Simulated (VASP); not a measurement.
InGa3Se2:

```xyz
6
Lattice="6.5428 0.0000 0.0000 -3.2714 5.6663 0.0000 0.0000 0.0000 3.6281" Properties=species:S:1:pos:R:3 pbc="T T T"
In    0.0000    0.0000    0.0000
Ga    3.2714    0.0000    1.8140
Ga    1.6357    2.8331    1.8140
Ga   -1.6357    2.8331    1.8140
Se    0.0000    3.7775    0.0000
Se    3.2714    1.8888    0.0000
```

The cell was generated, and may not be a known phase.

```yaml
Program: VASP 6.6.1
Task: relaxation of cell and atoms
Functional: PBE
Potentials_or_basis: VASP PAW PBE potentials, release 64 (In_d, Ga_d, Se)
Cutoff: 600 eV
k_mesh: 3 × 3 × 6
Occupations: gaussian, width 0.1 eV
Spin: no spin polarisation
```

At the start: pressure 7.7 GPa; volume 22.42 Å³/atom.

Where does the relaxation end?

Over 10 steps the energy falls by 165.5 meV/atom and the volume is 25.25 Å³/atom (+12.6 %); space group P6/mmm (No. 191, to 0.1 Å) before and after.

The path:
| step | energy change (eV) | largest force (eV/Å) | pressure (GPa) | volume (Å³) |
| --- | --- | --- | --- | --- |
| 1 | 0.0000 | 0.0000 | 7.66 | 134.51 |
| 2 | -0.6714 | 0.0000 | 1.31 | 156.37 |
| 3 | -0.7279 | 0.0000 | -0.40 | 165.13 |
| 4 | -0.7282 | 0.0000 | -0.58 | 166.15 |
| 5 | -0.8043 | 0.0000 | -0.76 | 165.20 |
| 6 | -0.9388 | 0.0000 | -1.63 | 161.71 |
| 7 | -0.9910 | 0.0000 | -0.39 | 153.10 |
| 8 | -0.9924 | 0.0000 | -0.08 | 151.32 |
| 9 | -0.9924 | 0.0000 | -0.10 | 151.53 |
| 10 | -0.9930 | 0.0000 | -0.03 | 151.49 |

Final structure:
```
In Ga Se
1.0
     6.35986    0.00000    0.00000
    -3.17993    5.50780    0.00000
     0.00000    0.00000    4.32481
In Ga Se
1 3 2
Direct
  0.00000 0.00000 0.00000
  0.50000 0.00000 0.50000
  0.50000 0.50000 0.50000
  0.00000 0.50000 0.50000
  0.33333 0.66667 0.00000
  0.66667 0.33333 0.00000
```

Caveat: the k points lie up to 0.38 Å⁻¹ apart in the final cell, too coarse for converged energies and pressures of a metal; a cell axis changed by over 15 % at a fixed basis, so the end point is rough.

The PBE cell relaxation behind this (6 atoms in its input) took 15 min of wall time on one MPI rank of virtual AMD Turin. Command: `mpirun -np 1 vasp_std > vasp.out`. The host was shared with other jobs.
